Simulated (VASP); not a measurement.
Input of a VASP 6.6.1 run:

The input INCAR:

```
ALGO = Normal
EDIFF = 1E-6
ENCUT = 500
GGA = PE
GGA_COMPAT = False
ISIF = 2
ISMEAR = -1
LASPH = True
LCHARG = False
LREAL = False
LWAVE = False
NBANDS = 50
NELM = 120
PREC = Accurate
SIGMA = 0.02
```

Contents of KPOINTS:

```
k-points
0
Gamma
  5 12 10
```

Contents of POSCAR:

```
GeS
1.0
   10.4700000000      0.0000000000      0.0000000000
    0.0000000000      3.6410000000      0.0000000000
    0.0000000000      0.0000000000      4.3399700000
Ge S
4 4
Direct
    0.6212428036      0.2500000000      0.3691943145
    0.8787571964      0.7500000000      0.8691943145
    0.1212428036      0.2500000000      0.1308056855
    0.3787571964      0.7500000000      0.6308056855
    0.8502586532      0.2500000000      0.4974139335
    0.6497413468      0.7500000000     -0.0025860665
    0.3502586532      0.2500000000      1.0025860665
    0.1497413468      0.7500000000      0.5025860665
```

Potentials or basis: VASP PAW PBE potentials, release 64 (Ge_d, S).

Run with:

```console
$ cat potpaw_PBE.64/Ge_d/POTCAR potpaw_PBE.64/S/POTCAR > POTCAR
$ mpirun -np 1 vasp_std > vasp.out
```

(1) What does it give for the band gap on the k mesh?

(2) Predict the pressure.

(3) What does it give for the largest force?

Answers

(1) 1.14 eV (least direct gap 1.19 eV).

(2) 1.5 GPa.

(3) 0.009 eV/Å.

Caveat: the cell differs from its parent crystal (z stretched by +1 %, then relaxed in part).

The PBE single point behind this (8 atoms in its input) took 11 min on one MPI rank of virtual AMD Turin. The host was shared, so the time is rough.
